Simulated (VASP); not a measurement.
# B3As4 (P-3m1) in VASP: single point with PBE

Aim: the single point of B3As4 with PBE.

Everything below comes from runs of VASP 6.6.1. Logs are shortened: lines on timing, memory, paths and dates and some standing lists are left out, and cuts for length are marked.

## Step 1: The cell of the first run

It takes space group P-3m1 (No. 164, trigonal). The conventional cell has a = 3.407 Å, b = 3.407 Å, c = 10.549 Å, α = 90.00°, β = 90.00°, γ = 120.00°. B (site symmetry 3m) has 1 B at 1.75 Å and 3 As at 2.09 Å within 2.3 Å. B (site symmetry -3m) has 6 As at 2.29 Å within 3.0 Å. As (site symmetry 3m) has 3 B at 2.29 Å and 4 As at 2.54 to 3.05 Å within 3.1 Å. As (site symmetry 3m) has 3 B at 2.09 Å and 1 As at 2.54 Å within 2.8 Å.

## Step 2: Single point, PBE

INCAR

```
PREC = Accurate
ENCUT = 500
EDIFF = 1E-6
ISMEAR = 0
SIGMA = 0.2
LREAL = False
LASPH = True
NELM = 120
ALGO = Normal
ISIF = 2
LWAVE = False
LCHARG = False
GGA = PE
NBANDS = 24
GGA_COMPAT = False
```

KPOINTS

```
Automatic mesh
0
Gamma
  6 6 2
```

POSCAR

```
B3As4
1.0
    3.4074427814      0.0000000000      0.0000000000
   -1.7037213907      2.9509320106      0.0000000000
    0.0000000000      0.0000000000     10.5490817590
B As
3 4
Direct
    0.0000000000      1.0000000000      0.0827354155
    0.0000000000      0.0000000000      0.9172645845
    0.0000000000      0.0000000000      0.5000000000
    0.3333333333      0.6666666667      0.3897792559
    0.6666666667      0.3333333333      0.6102207441
    0.6666666667      0.3333333333      0.8514078359
    0.3333333333      0.6666666667      0.1485921641
```

Potentials or basis: VASP PAW PBE potentials, release 64 (B, As).

Launch:

```console
$ cat potpaw_PBE.64/B/POTCAR potpaw_PBE.64/As/POTCAR > POTCAR
$ mpirun -np 1 vasp_std > vasp.out
```

OUTCAR:

```text
PREC = Accurate
   ENCUT = 500
   EDIFF = 1E-6
   ISMEAR = 0
   LREAL = False
   LASPH = True
   NELM = 120
   ISIF = 2
   GGA = PE

 ion  position               nearest neighbor table
   1  0.000  0.000  0.083-   2 1.75   7 2.09   7 2.09   7 2.09
   2  0.000  0.000  0.917-   1 1.75   6 2.09   6 2.09   6 2.09
   3  0.000  0.000  0.500-   4 2.29   5 2.29   4 2.29   5 2.29   5 2.29   4 2.29
   4  0.333  0.667  0.390-   3 2.29   3 2.29   3 2.29   7 2.54
   5  0.667  0.333  0.610-   3 2.29   3 2.29   3 2.29   6 2.54
   6  0.667  0.333  0.851-   2 2.09   2 2.09   2 2.09   5 2.54
   7  0.333  0.667  0.149-   1 2.09   1 2.09   1 2.09   4 2.54

  LATTYP: Found a hexagonal cell.
 ALAT       =     3.4074427814
 C/A-ratio  =     3.0958940284

  Lattice vectors:

 A1 = (   3.4074427814,   0.0000000000,   0.0000000000)
 A2 = (  -1.7037213907,   2.9509320106,   0.0000000000)
 A3 = (   0.0000000000,   0.0000000000,  10.5490817590)

Analysis of symmetry for initial positions (statically):
=====================================================================
 Subroutine PRICEL returns:
 Original cell was already a primitive cell.

 Routine SETGRP: Setting up the symmetry group for a
 hexagonal supercell.

 Subroutine GETGRP returns: Found 12 space group operations
 (whereof 12 operations were pure point group operations)
 out of a pool of 24 trial point group operations.

The static configuration has the point symmetry D_3d.

Analysis of symmetry for dynamics (positions and initial velocities):
=====================================================================
 Subroutine PRICEL returns:
 Original cell was already a primitive cell.

 Routine SETGRP: Setting up the symmetry group for a
 hexagonal supercell.

 Subroutine GETGRP returns: Found 12 space group operations
 (whereof 12 operations were pure point group operations)
 out of a pool of 24 trial point group operations.

The dynamic configuration has the point symmetry D_3d.

 Subroutine INISYM returns: Found 12 space group operations
 (whereof 12 operations are pure point group operations),
 and found     1 'primitive' translations

----------------------------------------------------------------------------------------

                                     Primitive cell

  volume of cell :     106.0724

  direct lattice vectors                    reciprocal lattice vectors
     3.407442781  0.000000000  0.000000000     0.293475214  0.169437994  0.000000000
    -1.703721391  2.950932011  0.000000000     0.000000000  0.338875988  0.000000000
     0.000000000  0.000000000 10.549081759     0.000000000  0.000000000  0.094794981

  length of vectors
     3.407442781  3.407442781 10.549081759     0.338875988  0.338875988  0.094794981

  position of ions in fractional coordinates (direct lattice)
     0.000000000  0.000000000  0.082735415
     0.000000000  0.000000000  0.917264585
     0.000000000  0.000000000  0.500000000
     0.333333333  0.666666667  0.389779256
     0.666666667  0.333333333  0.610220744
     0.666666667  0.333333333  0.851407836
     0.333333333  0.666666667  0.148592164

  ion indices of the primitive-cell ions
   primitive index   ion index
                 1           1
                 2           2
                 3           3
                 4           4
                 5           5
                 6           6
                 7           7

----------------------------------------------------------------------------------------

 KPOINTS: Automatic mesh

Automatic generation of k-mesh.
 Grid dimensions read from file:
 generate k-points for:    6    6    2

 Generating k-lattice:

  Cartesian coordinates                     Fractional coordinates (reciprocal lattice)
     0.048912536  0.028239666  0.000000000     0.166666667  0.000000000  0.000000000
     0.000000000  0.056479331  0.000000000     0.000000000  0.166666667  0.000000000
     0.000000000  0.000000000  0.047397490     0.000000000  0.000000000  0.500000000

  Length of vectors
     0.056479331  0.056479331  0.047397490

  Shift w.r.t. Gamma in fractional coordinates (k-lattice)
     0.000000000  0.000000000  0.000000000

 Subroutine IBZKPT returns following result:
 ===========================================

 Found     14 irreducible k-points:

 Following reciprocal coordinates:
            Coordinates               Weight
  0.000000  0.000000  0.000000      1.000000
  0.166667  0.000000  0.000000      6.000000
  0.333333  0.000000  0.000000      6.000000
  0.500000  0.000000  0.000000      3.000000
  0.166667  0.166667  0.000000      6.000000
  0.333333  0.166667  0.000000     12.000000
  0.333333  0.333333  0.000000      2.000000
  0.000000  0.000000  0.500000      1.000000
  0.166667  0.000000  0.500000      6.000000
  0.333333  0.000000  0.500000      6.000000
  0.500000  0.000000  0.500000      3.000000
  0.166667  0.166667  0.500000      6.000000
  0.333333  0.166667  0.500000     12.000000
  0.333333  0.333333  0.500000      2.000000
   k-points           NKPTS =     14   k-points in BZ     NKDIM =     14   number of bands    NBANDS=     24
   number of dos      NEDOS =    301   number of ions     NIONS =      7
   total plane-waves  NPLWV =  62720
   dimension x,y,z NGX =    28 NGY =   28 NGZ =   80
   dimension x,y,z NGXF=    56 NGYF=   56 NGZF=  160
   ions per type =               3   4
   NGX,Y,Z   is equivalent  to a cutoff of  13.66, 13.66, 12.61 a.u.
   NGXF,Y,Z  is equivalent  to a cutoff of  27.32, 27.32, 25.21 a.u.
 SYSTEM =  unknown system
   PREC   = accura    normal or accurate (medium, high low for compatibility)
   ISTART =      0    job   : 0-new  1-cont  2-samecut
   ICHARG =      2    charge: 1-file 2-atom 10-const
   ISPIN  =      1    spin polarized calculation?
   LNONCOLLINEAR =      F non collinear calculations
   LSORBIT =      F    spin-orbit coupling
   LASPH  =      T    aspherical Exc in radial PAW
   ENCUT  =  500.0 eV  36.75 Ry    6.06 a.u.   6.21  6.21 19.23*2*pi/ulx,y,z
   NELM   =    120;   NELMIN=  2; NELMDL= -5     # of ELM steps
   EDIFF  = 0.1E-05   stopping-criterion for ELM
   LREAL  =      F    real-space projection
   EDIFFG = 0.1E-04   stopping-criterion for IOM
   NSW    =      0    number of steps for IOM
   IBRION =     -1    ionic relax: 0-MD 1-quasi-New 2-CG
   NFREE  =      0    steps in history (QN), initial steepest desc. (CG)
   ISIF   =      2    stress and relaxation
   ISYM   =      2    0-nonsym 1-usesym 2-fastsym
   POTIM  = 0.5000    time-step for ionic-motion
   TEBEG  =    0.0;   TEEND  =   0.0 temperature during run
   PSTRESS=    0.0 pullay stress
   NELECT =      29.0000    total number of electrons
   NUPDOWN=      -1.0000    fix difference up-down
   EMIN   =  10.00;   EMAX   =-10.00  energy-range for DOS
   EFERMI =   0.00;   METHOD = LEGACY
   ISMEAR =     0;   SIGMA  =   0.20  broadening in eV -4-tet -1-fermi 0-gaus
   EFERMI_NEDOS =   21; number of points for ismear=-14 and -15
   IALGO  =     38    algorithm
   IMIX   =      4    mixing-type and parameters
     AMIX     =   0.40;   BMIX     =  1.00
     AMIX_MAG =   1.60;   BMIX_MAG =  1.00
  volume/ion in A,a.u.               =      15.15       102.26
  Fermi-wavevector in a.u.,A,eV,Ry     =   1.062527  2.007885 15.360486  1.128964
  Thomas-Fermi vector in A             =   2.197981
   LORBIT       =      0    0 simple, 1 ext, 2 COOP (PROOUT), +10 PAW based schemes
   GGA     = PE    functional components
   LHFCALC =     F    Hartree Fock is set to
   AEXX    =    0.0000 exact exchange contribution
   IVDW    =     0    specifies the selected vdW correction
   LEPSILON=     F    determine dielectric tensor
   LRPA    =     F    only Hartree local field effects (RPA)
 non-spin polarized calculation
 Gauss-broadening in eV      SIGMA  =   0.20
  energy-cutoff  :      500.00
  volume of cell :      106.07
 maximum number of plane-waves:      2708
 NGX is ok and might be reduce to    28
   NGX = 13   NGY = 13   NGZ = 39

 number of electron      29.0000002 magnetization

 Free energy of the ion-electron system (eV)
  ---------------------------------------------------
  ext. energy  EPLUGINS =         0.00000000
  ---------------------------------------------------
  free energy    TOTEN  =       -36.76056880 eV

  energy without entropy =      -36.74710153  energy(sigma->0) =      -36.75383517

 E-fermi :   5.8019     XC(G=0): -10.3971

 val. band max:        5.7279875965   @ k =   0.1667   0.1667   0.5000
 cond. band min:       6.0784669350   @ k =   0.3333   0.0000   0.0000
 fundamental gap:      0.3504793385
 Fermi energy:         5.8018749721

 k-point     1 :       0.0000    0.0000    0.0000
  band No.  band energies     occupation
      1      -9.4295      2.00000
      2      -8.5088      2.00000
      3      -7.9918      2.00000
      4      -5.3714      2.00000
      5      -2.3316      2.00000
      6       1.9493      2.00000
[... 16 lines left out ...]
     23       9.7903      0.00000
     24      10.5098      0.00000

 k-point     2 :       0.1667    0.0000    0.0000
  band No.  band energies     occupation
      1      -9.0314      2.00000
      2      -8.1016      2.00000
      3      -7.6352      2.00000
      4      -5.0420      2.00000
      5      -2.0619      2.00000
      6       1.6126      2.00000
[... 16 lines left out ...]
     23      11.0059      0.00000
     24      11.3677      0.00000

 k-point     3 :       0.3333    0.0000    0.0000
  band No.  band energies     occupation
      1      -7.9056      2.00000
      2      -6.9192      2.00000
      3      -6.7226      2.00000
      4      -4.3574      2.00000
      5      -2.1191      2.00000
      6      -0.8021      2.00000
[... 16 lines left out ...]
     23      11.9469      0.00000
     24      12.9730      0.00000

 k-point     4 :       0.5000    0.0000    0.0000
  band No.  band energies     occupation
      1      -6.7156      2.00000
      2      -6.3220      2.00000
      3      -5.4340      2.00000
      4      -4.8592      2.00000
      5      -3.2247      2.00000
      6      -1.9337      2.00000
[... 16 lines left out ...]
     23      11.3879      0.00000
     24      12.5959      0.00000

 k-point     5 :       0.1667    0.1667    0.0000
  band No.  band energies     occupation
      1      -8.2643      2.00000
      2      -7.3031      2.00000
      3      -6.9857      2.00000
      4      -4.4922      2.00000
      5      -1.8277      2.00000
      6       0.2247      2.00000
[... 16 lines left out ...]
     23      11.3663      0.00000
     24      11.6195      0.00000

 k-point     6 :       0.3333    0.1667    0.0000
  band No.  band energies     occupation
      1      -6.9480      2.00000
      2      -6.1741      2.00000
      3      -5.8208      2.00000
      4      -4.2409      2.00000
      5      -2.8406      2.00000
      6      -1.6143      2.00000
[... 16 lines left out ...]
     23      11.7900      0.00000
     24      12.1571      0.00000
[... 109 lines left out ...]
 k-point    11 :       0.5000    0.0000    0.5000
  band No.  band energies     occupation
      1      -6.6385      2.00000
      2      -6.4448      2.00000
      3      -5.3563      2.00000
      4      -4.9155      2.00000
      5      -3.0307      2.00000
      6      -1.9768      2.00000
[... 16 lines left out ...]
     23      11.7480      0.00000
     24      12.1493      0.00000

 k-point    12 :       0.1667    0.1667    0.5000
  band No.  band energies     occupation
      1      -8.1064      2.00000
      2      -7.8218      2.00000
      3      -6.3550      2.00000
      4      -5.0004      2.00000
      5      -1.0127      2.00000
      6      -0.3580      2.00000
[... 16 lines left out ...]
     23      11.6530      0.00000
     24      11.8849      0.00000

 k-point    13 :       0.3333    0.1667    0.5000
  band No.  band energies     occupation
      1      -6.7973      2.00000
      2      -6.5987      2.00000
      3      -5.2978      2.00000
      4      -4.6002      2.00000
      5      -2.6436      2.00000
      6      -1.8596      2.00000
[... 16 lines left out ...]
     23      11.5464      0.00000
     24      12.6294      0.00000

 k-point    14 :       0.3333    0.3333    0.5000
  band No.  band energies     occupation
      1      -6.0539      2.00000
      2      -6.0539      2.00000
      3      -4.5338      2.00000
      4      -4.5338      2.00000
      5      -3.3086      2.00000
      6      -2.6288      2.00000
[... 16 lines left out ...]
     23      12.3717      0.00000
     24      13.2434      0.00000

------------------------ aborting loop because EDIFF is reached ----------------------------------------

  FORCE on cell =-STRESS in cart. coord.  units (eV):
  Direction    XX          YY          ZZ          XY          YZ          ZX
  --------------------------------------------------------------------------------------
  -------------------------------------------------------------------------------------
  Total        0.4135466      0.4135466     -0.5564794      0.0000000      0.0000000      0.0000000
  in kB        6.2464405      6.2464405     -8.4053780      0.0000000      0.0000000      0.0000000
  external PRESSURE =       1.3625010 kB  Pullay stress =       0.0000000 kB

 VOLUME and BASIS-vectors are now :
 -----------------------------------------------------------------------------
  energy-cutoff  :      500.00
  volume of cell :      106.07
      direct lattice vectors                 reciprocal lattice vectors
     3.407442781  0.000000000  0.000000000     0.293475214  0.169437994  0.000000000
    -1.703721391  2.950932011  0.000000000     0.000000000  0.338875988  0.000000000
     0.000000000  0.000000000 10.549081759     0.000000000  0.000000000  0.094794981

 POSITION                                       TOTAL-FORCE (eV/Angst)
 -----------------------------------------------------------------------------------
      0.00000      0.00000      0.87278        -0.000000      0.000000     -0.016813
      0.00000      0.00000      9.67630         0.000000      0.000000      0.016813
      0.00000      0.00000      5.27454        -0.000000      0.000000      0.000000
     -0.00000      1.96729      4.11181        -0.000000      0.000000      0.069820
      1.70372      0.98364      6.43727         0.000000      0.000000     -0.069820
      1.70372      0.98364      8.98157         0.000000     -0.000000     -0.056189
     -0.00000      1.96729      1.56751        -0.000000      0.000000      0.056189
 -----------------------------------------------------------------------------------
    total drift:                                0.000000     -0.000000      0.000000

  FREE ENERGIE OF THE ION-ELECTRON SYSTEM (eV)
  ---------------------------------------------------
  free  energy   TOTEN  =       -36.7605688033 eV

  energy  without entropy=      -36.7471015286  energy(sigma->0) =      -36.75383517
```

Wall time 58 s (1 thread of Intel Xeon 8481C, shared host); peak memory 0.24 GiB.

Results:

| Item | Value |
| --- | --- |
| Free energy | -36.7606 eV |
| Pressure | 0.1 GPa |
| Largest force | 0.070 eV/Å |
| Band gap on the k mesh | zero (an odd number of electrons rules out a gap without spin polarisation) |

Forces in eV/Å, atoms in the order of the input:
```
B    0.000  0.000 -0.017
B    0.000  0.000  0.017
B    0.000  0.000  0.000
As   0.000  0.000  0.070
As   0.000  0.000 -0.070
As   0.000  0.000 -0.056
As   0.000  0.000  0.056
```

Stress tensor (GPa, compression positive):
```
 0.62  0.00  0.00
 0.00  0.62  0.00
 0.00  0.00 -0.84
```

Levels at points of the mesh, in eV from the Fermi level:
```tsv
k point	band 10	band 11	band 12	band 13	band 14	band 15	band 16	band 17	band 18	band 19
(0.00, 0.00, 0.00)	-0.83	-0.83	-0.50	-0.50	0.95	0.95	2.29	2.92	3.09	3.50
(0.50, 0.00, 0.00)	-4.04	-3.89	-3.40	-2.29	-1.51	0.53	0.60	1.10	1.84	2.43
(0.00, 0.00, 0.50)	-0.97	-0.90	-0.29	-0.29	0.67	0.78	0.78	2.70	3.16	3.71
(0.50, 0.00, 0.50)	-3.59	-3.56	-3.20	-3.09	-2.16	0.29	0.94	1.24	1.58	2.49
```

Caveat: an odd number of electrons without spin polarisation forces a metal; a magnetic or distorted state may lie lower.

The gap in the log of VASP goes by the Fermi energy; the results here count the filled bands.